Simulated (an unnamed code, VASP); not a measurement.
## Two plane-wave programs on Hf2N

Contents of INCAR:

```
SYSTEM = Hf2N
ALGO = Normal ; EDIFF = 1E-6
EDIFFG = -0.005 ; ENCUT = 600
GGA = PS ; IBRION = 2
ISIF = 3 ; ISMEAR = 0
LASPH = .TRUE. ; LCHARG = .FALSE.
LREAL = .FALSE. ; LWAVE = .FALSE.
NELM = 60 ; NSW = 100
PREC = Accurate ; SIGMA = 0.1
```

Contents of KPOINTS:

```
k-points
0
G
  4 4 6
  0 0 0
```

POSCAR

```
Hf2N
1.0
    5.3131240200      0.0000000000      0.0000000000
    0.0000000000      5.3131240200      0.0000000000
    0.0000000000      0.0000000000      3.2420983900
Hf N
4 2
Direct
    0.3715028659      0.2769446033     -0.0113905106
    0.7061062572      0.7170145797     -0.0869319764
    0.8198685176      0.1783033763      0.4587697880
    0.1888798726      0.8022607137      0.4962981863
    0.0161016348     -0.0284754533     -0.0119800679
    0.4933816734      0.5219644430      0.5239981632
```

Input for the unnamed code:

```yaml
crystal:
  lattice:
    - [5.31312402, 0.0, 0.0]
    - [0.0, 5.31312402, 0.0]
    - [0.0, 0.0, 3.24209839]
  atoms:
    - { symbol: Hf, position: [0.3715028659, 0.2769446033, -0.0113905106] }
    - { symbol: Hf, position: [0.7061062572, 0.7170145797, -0.0869319764] }
    - { symbol: Hf, position: [0.8198685176, 0.1783033763, 0.458769788] }
    - { symbol: Hf, position: [0.1888798726, 0.8022607137, 0.4962981863] }
    - { symbol: "N", position: [0.0161016348, -0.0284754533, -0.0119800679] }
    - { symbol: "N", position: [0.4933816734, 0.521964443, 0.5239981632] }
basis:
  ecutwfc: 420
kpoints:
  mp_grid: { grid: [4, 4, 6] }
hamiltonian:
  xc: pbesol
scf:
  occupations: { method: gaussian, width: 0.1 }
output:
  forces: true
  stress: true
  eigenvalues: true
relax:
  adjacent_minimum: "off"
  f_tol: 0.005
  max_steps: 100
  cell: { stress_tol: 0.05 }
```

Alike in both runs: task relaxation of cell and atoms; functional PBEsol; k mesh 4 × 4 × 6; occupations gaussian, width 0.1 eV; no spin polarisation.

|  | VASP | unnamed code |
| --- | --- | --- |
| version | VASP 6.6.1 | unnamed code |
| potentials or method | VASP PAW PBE potentials, release 64 (Hf_pv, N), cutoff 600 eV | scalar-relativistic, plane waves, PAW |
| valence electrons in the cell | 50 | 114 |

VASP gave:

* gap on the k mesh at the Fermi level, each at its own relaxed structure (eV): none
* relaxed volume (Å³/atom): 15.00
* relaxed length of the cell vector where the two differ most (Å): 5.284

Question: Which values does the unnamed code return?

Answer: gap on the k mesh at the Fermi level, each at its own relaxed structure (eV): none; relaxed volume (Å³/atom): 15.08; relaxed length of the cell vector where the two differ most (Å): 5.297.

VASP's potentials were made for PBE, not for PBEsol. A gap of «none» marks a metal or a gap that the smearing closes. VASP's potentials hold 50 valence electrons a cell and the unnamed code's 114, so a difference there can come from the potentials and not from the codes.

Spin-orbit coupling is off throughout.

Time and hardware:

- unnamed code: 9.2 min of wall time on 1 thread of an Arm Neoverse V1, started by `dft run input.yaml --threads 1 --pin off --max-ram 2560MiB --backend cpu --events-out ev --progress --plain --runs-dir out`.

Each run was timed once on a host shared with other jobs, which can slow it. The unnamed code's time covers its whole relaxation, of 10 steps. The unnamed code was a development build. These times show the scale of the cost.
